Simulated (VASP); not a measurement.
Write the native input for VASP 6.6.1 that does the following.

| Property | Result |
| --- | --- |
| Task | single point |
| Functional | PBE |
| Dispersion | D3(BJ) |
| Potentials or basis | VASP PAW PBE potentials, release 64 (Se, W_sv) |
| Cutoff | 520 eV |
| k mesh | 12 × 12 × 1 |
| Occupations | gaussian, width 0.02 eV |
| Spin | no spin polarisation |
| Dipole correction | yes |
| Further INCAR settings | ALGO = Normal; EDIFF = 1e-06; NBANDS = 35 |

The structure of WSe2 lies in POSCAR:

```
WSe2
1.0
    3.2820000000      0.0000000000      0.0000000000
   -1.6410000000      2.8422953752      0.0000000000
    0.0000000000      0.0000000000     43.4599999996
Se W
4 2
Direct
    0.6666666667      0.3333333333      0.2077106953
    0.6666666667      0.3333333333      0.2852462121
    0.3333333333      0.6666666667      0.3551127387
    0.3333333333      0.6666666667      0.4326482555
    0.3333333333      0.6666666667      0.2464859328
    0.6666666667      0.3333333333      0.3938730180
```

These files were run (other wordings do the same):

INCAR

```
SYSTEM = WSe2
PREC = Accurate
ENCUT = 520
EDIFF = 1E-6
ISMEAR = 0
SIGMA = 0.02
LREAL = .False.
LASPH = .True.
NELM = 80
ALGO = Normal
ISIF = 2
LWAVE = .False.
LCHARG = .False.
LDIPOL = .True.
IDIPOL = 3
DIPOL = 0.5 0.5 0.320
GGA = PE
IVDW = 12
NBANDS = 35
```

KPOINTS

```
Automatic mesh
0
Gamma
  12 12 1
  0 0 0
```

Potentials or basis: VASP PAW PBE potentials, release 64 (Se, W_sv).

Launch:

```sh
$ cat potpaw_PBE.64/Se/POTCAR potpaw_PBE.64/W_sv/POTCAR > POTCAR
$ mpirun -np 1 vasp_std > vasp.out
```

Results of the run:

```json
{
 "Largest force": "0.047 eV/Å",
 "Band gap on the k mesh": "1.28 eV (least direct gap 1.62 eV)",
 "Dispersion energy per atom": "-0.403 eV"
}
```

Caveat: spin-orbit coupling is left out, which moves the levels of the heavy elements.

Run time: 12 min on 1 thread of Oxide Virtual Turin-like Processor, on a shared host, peak memory 0.56 GiB.
